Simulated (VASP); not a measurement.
Write the native input for VASP 6.6.1 that does the following.

```yaml
Task: single point
Functional: PBEsol
Potentials_or_basis: VASP PAW PBE potentials, release 64 (Sn_d, S)
Cutoff: 500 eV
k_mesh: 2 × 2 × 2
Occupations: fermi-dirac, width 0.05 eV
Spin: no spin polarisation
Dipole_correction: no
Further_INCAR_settings: ALGO = Normal; EDIFF = 1e-06; NBANDS = 94
```

The structure of SnS lies in POSCAR:

```
SnS
1.0
    0.0058167739      3.9358578260      7.9329654388
    6.1261426467     -0.0108663348      7.9300490109
    6.1295186693      3.9324678260      0.0008961441
Sn S
8 8
Direct
    0.1355510306     -0.1360034351      0.1149575925
    0.1156515267     -0.1135379985      0.6348737376
   -0.1130571909      0.6151563537     -0.1364306565
   -0.1355303375      0.6350929964      0.3860247175
    0.3644820883      0.1350789281     -0.1139656157
    0.3869412033      0.1151776273      0.3635593732
    0.6156434405      0.3864692374      0.1348693945
    0.6355690851      0.3639919748      0.6149521733
    0.2912317589      0.3899272818      0.4592668265
    0.3608619727      0.4596734613      0.8896430922
    0.3903830268      0.7907669870      0.3601134458
    0.4601433960      0.8603915655      0.7903482919
    0.9601405765      0.3603885292      0.2903631638
    0.8903869464      0.2907705955      0.8601214270
    0.8608489435      0.9596816044      0.3896487579
    0.7912410774      0.8899162148      0.9592642097
```

One way to write it, as run:

INCAR

```
PREC     = Accurate       # precision mode
ENCUT    = 500            # plane-wave cutoff, eV
EDIFF    = 1E-6           # SCF threshold, eV
ISMEAR   = -1             # smearing method
SIGMA    = 0.05           # smearing width, eV
LREAL    = False          # projectors in reciprocal space
LASPH    = True           # aspherical terms in the spheres
NELM     = 120            # most SCF steps
ALGO     = Normal         # electronic algorithm
ISIF     = 2              # what is computed and relaxed
LWAVE    = False          # write WAVECAR
LCHARG   = False          # write CHGCAR
GGA      = PS             # functional
NBANDS   = 94             # bands
GGA_COMPAT= False
```

KPOINTS

```
regular mesh
0
Gamma
  2 2 2
```

Potentials or basis: VASP PAW PBE potentials, release 64 (Sn_d, S).

Command:

```console
$ cat potpaw_PBE.64/Sn_d/POTCAR potpaw_PBE.64/S/POTCAR > POTCAR
$ mpirun -np 1 vasp_std > vasp.out
```

It gave:

The pressure is 0.0 GPa, the largest force is 0.010 eV/Å and the band gap on the k mesh is 0.83 eV.

Caveat: the k points lie up to 0.51 Å⁻¹ apart; the PAW data sets were made with another functional, which shifts forces and pressure a little; spin-orbit coupling is left out, which moves the levels of the heavy elements.

Wall time 7.7 min on 1 thread of Oxide Virtual Turin-like Processor, on a shared host, peak memory 0.68 GiB.
